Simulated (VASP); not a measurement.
# Co (P6_3/mmc) in VASP: further runs

The runs below take Co through single point, with r2SCAN.

Everything below comes from runs of VASP 6.6.1. Logs are shortened: lines on timing, memory, paths and dates and some standing lists are left out, and cuts for length are marked.

## Step 1: The cell of the first run

The structure is hexagonal, space group P6_3/mmc (No. 194). Conventional cell: a = 2.507 Å, b = 2.507 Å, c = 4.069 Å, α = 90.00°, β = 90.00°, γ = 120.00°. Within 3.3 Å of Co (site symmetry -6m2) lie 12 Co at 2.50 to 2.51 Å.

## Step 2: Single point, r2SCAN, collinear spin, ferromagnetic start

POSCAR

```
Co
1.0
    2.5070990100      0.0000000000      0.0000000000
   -1.2535495000      2.1712114300      0.0000000000
    0.0000000000      0.0000000000      4.0686000000
Co
2
Direct
    0.3333333300      0.6666666700      0.2500000000
    0.6666666700      0.3333333300      0.7500000000
```

INCAR.step1

```
PREC = Accurate
ENCUT = 520
ISMEAR = -1
SIGMA = 0.1
LREAL = False
LASPH = True
NELM = 150
ISPIN = 2
MAGMOM = 1.165 1.165
NUPDOWN = 2.33
LMAXMIX = 4
NBANDS = 20
GGA = PE
ALGO = Normal
EDIFF = 1E-4
LWAVE = True
LCHARG = False
```

INCAR.step2

```
PREC = Accurate
ENCUT = 520
EDIFF = 1E-6
ISMEAR = -1
SIGMA = 0.1
LREAL = False
LASPH = True
NELM = 150
ALGO = Normal
ISIF = 2
LWAVE = False
LCHARG = False
ISPIN = 2
MAGMOM = 1.165 1.165
LORBIT = 11
NUPDOWN = 2.33
LMAXMIX = 4
METAGGA = R2SCAN
LMIXTAU = True
NBANDS = 20
ISTART = 1
```

KPOINTS

```
Automatic mesh
0
Gamma
  13 13 7
```

Potentials or basis: VASP PAW PBE potentials, release 64 (Co).

Run with:

```sh
cat potpaw_PBE.64/Co/POTCAR > POTCAR
cp INCAR.step1 INCAR
mpirun -np 1 vasp_std > vasp.out
cp INCAR.step2 INCAR
mpirun -np 1 vasp_std > vasp.out
```

OUTCAR:

```text
PREC = Accurate
   ENCUT = 520
   EDIFF = 1E-6
   ISMEAR = -1
   LREAL = False
   LASPH = True
   NELM = 150
   ISIF = 2
   ISPIN = 2
   LORBIT = 11
   NUPDOWN = 2.33
   METAGGA = R2SCAN
   ISTART = 1

 ion  position               nearest neighbor table
   1  0.333  0.667  0.250-   2 2.50   2 2.50   2 2.50   2 2.50   2 2.50   2 2.50
   2  0.667  0.333  0.750-   1 2.50   1 2.50   1 2.50   1 2.50   1 2.50   1 2.50

  LATTYP: Found a hexagonal cell.
 ALAT       =     2.5070990100
 C/A-ratio  =     1.6228318003

  Lattice vectors:

 A1 = (   2.5070990100,   0.0000000000,   0.0000000000)
 A2 = (  -1.2535495000,   2.1712114300,   0.0000000000)
 A3 = (   0.0000000000,   0.0000000000,   4.0686000000)

Analysis of symmetry for initial positions (statically):
=====================================================================
 Subroutine PRICEL returns:
 Original cell was already a primitive cell.

 Routine SETGRP: Setting up the symmetry group for a
 hexagonal supercell.

 Subroutine GETGRP returns: Found 24 space group operations
 (whereof 12 operations were pure point group operations)
 out of a pool of 24 trial point group operations.

The static configuration has the point symmetry D_3d.
 The point group associated with its full space group is D_6h.

Analysis of symmetry for dynamics (positions and initial velocities):
=====================================================================
 Subroutine PRICEL returns:
 Original cell was already a primitive cell.

 Routine SETGRP: Setting up the symmetry group for a
 hexagonal supercell.

 Subroutine GETGRP returns: Found 24 space group operations
 (whereof 12 operations were pure point group operations)
 out of a pool of 24 trial point group operations.

The dynamic configuration has the point symmetry D_3d.
 The point group associated with its full space group is D_6h.

Analysis of structural, dynamic, and magnetic symmetry:
=====================================================================
 Subroutine PRICEL returns:
 Original cell was already a primitive cell.

 Routine SETGRP: Setting up the symmetry group for a
 hexagonal supercell.

 Subroutine GETGRP returns: Found 24 space group operations
 (whereof 12 operations were pure point group operations)
 out of a pool of 24 trial point group operations.

The overall configuration has the point symmetry D_3d.
 The point group associated with its full space group is D_6h.

 Subroutine INISYM returns: Found 24 space group operations
 (whereof 12 operations are pure point group operations),
 and found     1 'primitive' translations

----------------------------------------------------------------------------------------

                                     Primitive cell

  volume of cell :      22.1472

  direct lattice vectors                    reciprocal lattice vectors
     2.507099010  0.000000000  0.000000000     0.398867375  0.230286185  0.000000000
    -1.253549500  2.171211430  0.000000000     0.000000000  0.460572373  0.000000000
     0.000000000  0.000000000  4.068600000     0.000000000  0.000000000  0.245784791

  length of vectors
     2.507099010  2.507099005  4.068600000     0.460572372  0.460572373  0.245784791

  position of ions in fractional coordinates (direct lattice)
     0.333333330  0.666666670  0.250000000
     0.666666670  0.333333330  0.750000000

  ion indices of the primitive-cell ions
   primitive index   ion index
                 1           1
                 2           2

----------------------------------------------------------------------------------------

 KPOINTS: Automatic mesh

Automatic generation of k-mesh.
 Grid dimensions read from file:
 generate k-points for:   13   13    7

 Generating k-lattice:

  Cartesian coordinates                     Fractional coordinates (reciprocal lattice)
     0.030682106  0.017714322  0.000000000     0.076923077  0.000000000  0.000000000
     0.000000000  0.035428644  0.000000000     0.000000000  0.076923077  0.000000000
     0.000000000  0.000000000  0.035112113     0.000000000  0.000000000  0.142857143

  Length of vectors
     0.035428644  0.035428644  0.035112113

  Shift w.r.t. Gamma in fractional coordinates (k-lattice)
     0.000000000  0.000000000  0.000000000

 Subroutine IBZKPT returns following result:
 ===========================================

 Found     84 irreducible k-points:

 Following reciprocal coordinates:
            Coordinates               Weight
  0.000000  0.000000  0.000000      1.000000
  0.076923  0.000000  0.000000      6.000000
  0.153846  0.000000  0.000000      6.000000
  0.230769  0.000000  0.000000      6.000000
  0.307692  0.000000  0.000000      6.000000
  0.384615  0.000000  0.000000      6.000000
[... 16 lines left out ...]
  0.076923  0.000000  0.142857     12.000000
  0.153846  0.000000  0.142857     12.000000
 [... further k-points ...]
   k-points           NKPTS =     84   k-points in BZ     NKDIM =     84   number of bands    NBANDS=     20
   number of dos      NEDOS =    301   number of ions     NIONS =      2
   total plane-waves  NPLWV =  12000
   dimension x,y,z NGX =    20 NGY =   20 NGZ =   30
   dimension x,y,z NGXF=    40 NGYF=   40 NGZF=   60
   ions per type =               2
   NGX,Y,Z   is equivalent  to a cutoff of  13.26, 13.26, 12.26 a.u.
   NGXF,Y,Z  is equivalent  to a cutoff of  26.52, 26.52, 24.52 a.u.
 SYSTEM =  unknown system
   PREC   = accura    normal or accurate (medium, high low for compatibility)
   ISTART =      1    job   : 0-new  1-cont  2-samecut
   ICHARG =      0    charge: 1-file 2-atom 10-const
   ISPIN  =      2    spin polarized calculation?
   LNONCOLLINEAR =      F non collinear calculations
   LSORBIT =      F    spin-orbit coupling
   LASPH  =      T    aspherical Exc in radial PAW
   ENCUT  =  520.0 eV  38.22 Ry    6.18 a.u.   4.66  4.66  7.56*2*pi/ulx,y,z
   NELM   =    150;   NELMIN=  2; NELMDL=  0     # of ELM steps
   EDIFF  = 0.1E-05   stopping-criterion for ELM
   LREAL  =      F    real-space projection
   EDIFFG = 0.1E-04   stopping-criterion for IOM
   NSW    =      0    number of steps for IOM
   IBRION =     -1    ionic relax: 0-MD 1-quasi-New 2-CG
   NFREE  =      0    steps in history (QN), initial steepest desc. (CG)
   ISIF   =      2    stress and relaxation
   ISYM   =      2    0-nonsym 1-usesym 2-fastsym
   POTIM  = 0.5000    time-step for ionic-motion
   TEBEG  =    0.0;   TEEND  =   0.0 temperature during run
   PSTRESS=    0.0 pullay stress
   NELECT =      18.0000    total number of electrons
   NUPDOWN=       2.3300    fix difference up-down
   EMIN   =  10.00;   EMAX   =-10.00  energy-range for DOS
   EFERMI =   0.00;   METHOD = LEGACY
   ISMEAR =    -1;   SIGMA  =   0.10  broadening in eV -4-tet -1-fermi 0-gaus
   EFERMI_NEDOS =   21; number of points for ismear=-14 and -15
   IALGO  =     38    algorithm
   IMIX   =      4    mixing-type and parameters
     AMIX     =   0.40;   BMIX     =  1.00
     AMIX_MAG =   1.60;   BMIX_MAG =  1.00
  volume/ion in A,a.u.               =      11.07        74.73
  Fermi-wavevector in a.u.,A,eV,Ry     =   1.527775  2.887077 31.757320  2.334097
  Thomas-Fermi vector in A             =   2.635625
   LORBIT       =     11    0 simple, 1 ext, 2 COOP (PROOUT), +10 PAW based schemes
   METAGGA = R2SCAN    functional components
   LHFCALC =     F    Hartree Fock is set to
   AEXX    =    0.0000 exact exchange contribution
   IVDW    =     0    specifies the selected vdW correction
   LEPSILON=     F    determine dielectric tensor
   LRPA    =     F    only Hartree local field effects (RPA)
 spin polarized calculation
  energy-cutoff  :      520.00
  volume of cell :       22.15
 maximum number of plane-waves:       608
 NGX is ok and might be reduce to    20

 number of electron      18.0000002 magnetization       2.3300001

 Free energy of the ion-electron system (eV)
  ---------------------------------------------------
  ext. energy  EPLUGINS =         0.00000000
  ---------------------------------------------------
  free energy    TOTEN  =       -25.95552290 eV

  energy without entropy =      -25.83620907  energy(sigma->0) =      -25.89586599

 E-fermi :  10.0855     XC(G=0): -14.5032

 val. band max:       10.0780811994   @ k =   0.1538   0.0000   0.2857
 cond. band min:       9.1194347812   @ k =   0.1538   0.0000   0.4286
 fundamental gap:     -0.9586464182
 Fermi energy:         9.1186083969

 spin component 1

 k-point     1 :       0.0000    0.0000    0.0000
  band No.  band energies     occupation
      1       0.8390      1.00000
      2       4.6281      1.00000
      3       7.0767      1.00000
      4       7.1276      1.00000
      5       7.1277      1.00000
      6       7.4259      1.00000
[... 12 lines left out ...]
     19      36.3849      0.00000
     20      36.3849      0.00000
[... 507 lines left out ...]
 k-point    24 :       0.1538    0.0000    0.1429
  band No.  band energies     occupation
      1       1.8638      1.00000
      2       5.0659      1.00000
      3       6.6890      1.00000
      4       6.8395      1.00000
      5       7.1438      1.00000
      6       7.3540      1.00000
[... 12 lines left out ...]
     19      37.3473      0.00000
     20      38.2410      0.00000

 [... further k-points ...]

 spin component 2

 k-point     1 :       0.0000    0.0000    0.0000
  band No.  band energies     occupation
      1       0.2529      1.00000
      2       5.4088      1.00000
      3       8.8090      1.00000
      4       8.8324      1.00000
      5       8.8324      1.00000
      6       9.1924      0.99987
[... 12 lines left out ...]
     19      36.7806      0.00000
     20      36.7807      0.00000
[... 507 lines left out ...]
 k-point    24 :       0.1538    0.0000    0.1429
  band No.  band energies     occupation
      1       1.3038      1.00000
      2       5.7777      1.00000
      3       7.8004      1.00000
      4       8.2622      1.00000
      5       8.8612      1.00000
      6       9.0941      0.99995
[... 12 lines left out ...]
     19      37.6587      0.00000
     20      38.6514      0.00000

 [... further k-points ...]
[... 5 lines left out ...]
  --------------------------------------------------------------------------------------
  -------------------------------------------------------------------------------------
  Total       -2.2055738     -2.2055738     -2.6318878     -0.0000000      0.0000000      0.0000000
  in kB     -159.5561584   -159.5561580   -190.3966721     -0.0000004      0.0000000      0.0000000
  external PRESSURE =    -169.8363295 kB  Pullay stress =       0.0000000 kB

 VOLUME and BASIS-vectors are now :
 -----------------------------------------------------------------------------
  energy-cutoff  :      520.00
  volume of cell :       22.15
      direct lattice vectors                 reciprocal lattice vectors
     2.507099010  0.000000000  0.000000000     0.398867375  0.230286185  0.000000000
    -1.253549500  2.171211430  0.000000000     0.000000000  0.460572373  0.000000000
     0.000000000  0.000000000  4.068600000     0.000000000  0.000000000  0.245784791

 POSITION                                       TOTAL-FORCE (eV/Angst)
 -----------------------------------------------------------------------------------
     -0.00000      1.44747      1.01715         0.000000     -0.000000      0.000000
      1.25355      0.72374      3.05145        -0.000000      0.000000      0.000000
 -----------------------------------------------------------------------------------
    total drift:                                0.000000     -0.000000     -0.000000

  FREE ENERGIE OF THE ION-ELECTRON SYSTEM (eV)
  ---------------------------------------------------
  free  energy   TOTEN  =       -25.9555229028 eV

  energy  without entropy=      -25.8362090697  energy(sigma->0) =      -25.89586599

 total charge

# of ion       s       p       d       tot
------------------------------------------
    1        0.490   0.523   7.255   8.269
    2        0.490   0.523   7.255   8.269
--------------------------------------------------
tot          0.980   1.047  14.511  16.538

 magnetization (x)

# of ion       s       p       d       tot
------------------------------------------
    1       -0.022  -0.086   1.339   1.231
    2       -0.022  -0.086   1.339   1.231
--------------------------------------------------
tot         -0.045  -0.171   2.679   2.463
```

It took 2.6 min on 1 thread of Intel Xeon Platinum 8488C (Sapphire Rapids), shared host; peak memory 0.18 GiB.

What came out:

```yaml
Free_energy: -25.9555 eV
Pressure: -17.0 GPa
Net_moment: 2.33 μB per cell
Site_moments: Co +1.23 μB
Valence_electrons_inside_the_program's_atomic_spheres: Co 8.27
```

Caveat: the cell stands under tension; the PAW data sets were made with another functional, which shifts forces and pressure a little; the total moment is fixed, so each spin has its own Fermi level and the state may be an excited one.

## Step 3: Single point, r2SCAN, collinear spin, ferromagnetic start

POSCAR is that of step 2.

INCAR.step1

```
PREC     = Accurate       # precision mode
ENCUT    = 520            # plane-wave cutoff, eV
ISMEAR   = -1             # smearing method
SIGMA    = 0.1            # smearing width, eV
LREAL    = F              # projectors in reciprocal space
LASPH    = T              # aspherical terms in the spheres
NELM     = 150            # most SCF steps
ISPIN    = 2              # spin polarisation
MAGMOM   = 1.94 1.94      # initial moments
NUPDOWN  = 3.88           # fixed moment
LMAXMIX  = 4              # l up to which the mixer works
NBANDS   = 20             # bands
GGA      = PE             # functional
ALGO     = Normal         # electronic algorithm
EDIFF    = 1E-4           # SCF threshold, eV
LWAVE    = T              # write WAVECAR
LCHARG   = F              # write CHGCAR
```

INCAR.step2

```
PREC     = Accurate       # precision mode
ENCUT    = 520            # plane-wave cutoff, eV
EDIFF    = 1E-6           # SCF threshold, eV
ISMEAR   = -1             # smearing method
SIGMA    = 0.1            # smearing width, eV
LREAL    = F              # projectors in reciprocal space
LASPH    = T              # aspherical terms in the spheres
NELM     = 150            # most SCF steps
ALGO     = Normal         # electronic algorithm
ISIF     = 2              # what is computed and relaxed
LWAVE    = F              # write WAVECAR
LCHARG   = F              # write CHGCAR
ISPIN    = 2              # spin polarisation
MAGMOM   = 1.94 1.94      # initial moments
LORBIT   = 11             # projections on sites
NUPDOWN  = 3.88           # fixed moment
LMAXMIX  = 4              # l up to which the mixer works
METAGGA  = R2SCAN         # meta-GGA
LMIXTAU  = T            
NBANDS   = 20             # bands
ISTART   = 1
```

KPOINTS

```
regular mesh
0
Gamma
  13 13 7
```

Potentials or basis: VASP PAW PBE potentials, release 64 (Co).

Run with:

```sh
cat potpaw_PBE.64/Co/POTCAR > POTCAR
cp INCAR.step1 INCAR
mpirun -np 1 vasp_std > vasp.out
cp INCAR.step2 INCAR
mpirun -np 1 vasp_std > vasp.out
```

It took 3.2 min on 1 thread of Intel Xeon Platinum 8488C (Sapphire Rapids), shared host; peak memory 0.18 GiB.

The run converged. Its results:

| Quantity | Value |
| --- | --- |
| Free energy | -26.3643 eV |
| Pressure | -5.0 GPa |
| Net moment | 3.88 μB per cell |
| Site moments | Co +2.00 μB |
| Valence electrons inside the program's atomic spheres | Co 8.25 |

Stress tensor (GPa, compression positive):
```
-6.17  0.00  0.00
 0.00 -6.17  0.00
 0.00  0.00 -2.53
```

Caveat: the cell stands under tension; the PAW data sets were made with another functional, which shifts forces and pressure a little; the total moment is fixed, so each spin has its own Fermi level and the state may be an excited one.

## Step 4: Single point, r2SCAN, collinear spin, ferromagnetic start

POSCAR is that of step 3.

INCAR.step1

```
SYSTEM = Co
PREC = Accurate
ENCUT = 520
ISMEAR = -1
SIGMA = 0.1
LREAL = .FALSE.
LASPH = .TRUE.
NELM = 150
ISPIN = 2
MAGMOM = 2.72 2.72
NUPDOWN = 5.44
LMAXMIX = 4
NBANDS = 20
GGA = PE
ALGO = Normal
EDIFF = 1E-4
LWAVE = .TRUE.
LCHARG = .FALSE.
```

INCAR.step2

```
SYSTEM = Co
PREC = Accurate
ENCUT = 520
EDIFF = 1E-6
ISMEAR = -1
SIGMA = 0.1
LREAL = .FALSE.
LASPH = .TRUE.
NELM = 150
ALGO = Normal
ISIF = 2
LWAVE = .FALSE.
LCHARG = .FALSE.
ISPIN = 2
MAGMOM = 2.72 2.72
LORBIT = 11
NUPDOWN = 5.44
LMAXMIX = 4
METAGGA = R2SCAN
LMIXTAU = .TRUE.
NBANDS = 20
ISTART = 1
```

KPOINTS

```
regular mesh
0
G
  13 13 7
  0 0 0
```

Run with:

```sh
cat potpaw_PBE.64/Co/POTCAR > POTCAR
cp INCAR.step1 INCAR
mpirun -np 1 vasp_std > vasp.out
cp INCAR.step2 INCAR
mpirun -np 1 vasp_std > vasp.out
```

Wall time 3 min (1 thread of Intel Xeon Platinum 8488C (Sapphire Rapids), shared host); peak memory 0.18 GiB.

The run converged. Its results:

```
Free energy                                           : -24.6456 eV
Pressure                                              : 18.9 GPa
Net moment                                            : 5.44 μB per cell
Site moments                                          : Co +2.68 μB
Valence electrons inside the program's atomic spheres : Co 8.21
```

Stress tensor (GPa, compression positive):
```
13.89  0.00  0.00
 0.00 13.89  0.00
 0.00  0.00 28.94
```

Caveat: the stress differs along the axes, from 14 to 29 GPa; the PAW data sets were made with another functional, which shifts forces and pressure a little; the total moment is fixed, so each spin has its own Fermi level and the state may be an excited one.

## Step 5: Single point, r2SCAN, collinear spin, ferromagnetic start

POSCAR is that of step 4.

INCAR.step1

```
SYSTEM = Co
PREC = Accurate
ENCUT = 520
ISMEAR = -1
SIGMA = 0.1
LREAL = .False.
LASPH = .True.
NELM = 150
ISPIN = 2
MAGMOM = 0.3 0.3
LMAXMIX = 4
NBANDS = 20
GGA = PE
ALGO = Normal
EDIFF = 1E-4
LWAVE = .True.
LCHARG = .False.
```

INCAR.step2

```
SYSTEM = Co
PREC = Accurate
ENCUT = 520
EDIFF = 1E-6
ISMEAR = -1
SIGMA = 0.1
LREAL = .False.
LASPH = .True.
NELM = 150
ALGO = Normal
ISIF = 2
LWAVE = .False.
LCHARG = .False.
ISPIN = 2
MAGMOM = 0.3 0.3
LORBIT = 11
LMAXMIX = 4
METAGGA = R2SCAN
LMIXTAU = .True.
NBANDS = 20
ISTART = 1
```

KPOINTS

```
regular mesh
0
Gamma
  13 13 7
  0 0 0
```

Run with:

```sh
cat potpaw_PBE.64/Co/POTCAR > POTCAR
cp INCAR.step1 INCAR
mpirun -np 1 vasp_std > vasp.out
cp INCAR.step2 INCAR
mpirun -np 1 vasp_std > vasp.out
```

Wall time 3.4 min (1 thread of Intel Xeon Platinum 8488C (Sapphire Rapids), shared host); peak memory 0.18 GiB.

Results (log left out):

```
Free energy                                           : -26.4125 eV
Pressure                                              : -8.2 GPa
Net moment                                            : 3.56 μB per cell
Site moments                                          : Co +1.85 μB
Valence electrons inside the program's atomic spheres : Co 8.25
```

Stress tensor (GPa, compression positive):
```
-8.45  0.00  0.00
 0.00 -8.45  0.00
 0.00  0.00 -7.80
```

Levels at points of the mesh, in eV from the Fermi level:
Spin up:
| k point | band 8 | band 9 | band 10 | band 11 | band 12 | band 13 | band 14 | band 15 |
| --- | --- | --- | --- | --- | --- | --- | --- | --- |
| (0.00, 0.00, 0.00) | -2.75 | -2.75 | -1.71 | -1.71 | -0.27 | 5.92 | 22.53 | 24.91 |
Spin down:
| k point | band 5 | band 6 | band 7 | band 8 | band 9 | band 10 |
| --- | --- | --- | --- | --- | --- | --- |
| (0.00, 0.00, 0.00) | -0.84 | -0.81 | -0.46 | -0.46 | 0.03 | 0.03 |

Caveat: the cell stands under tension; the PAW data sets were made with another functional, which shifts forces and pressure a little.

## Step 6: The runs side by side

```tsv
fixed moment (μB)	pressure (GPa)	moment (μB)
2.33	-17.0	2.33
3.88	-5.0	3.88
5.44	18.9	5.44
-	-8.2	3.56
```

Alike in all rows: task single point; level r2SCAN; potentials or basis VASP PAW PBE potentials, release 64 (Co); spin collinear, ferromagnetic start; cell as given; k mesh 13 × 13 × 7; cutoff (eV) 520; smearing fermi-dirac 0.1 eV.

Caveats: the PAW data sets were made with another functional, which shifts forces and pressure a little; the cell stands under tension (at least some runs); the total moment is fixed, so each spin has its own Fermi level and the state may be an excited one (at least some runs); the stress differs along the axes, from 14 to 29 GPa (at least some runs).

Absolute energies hang on the potentials; compare differences alone.
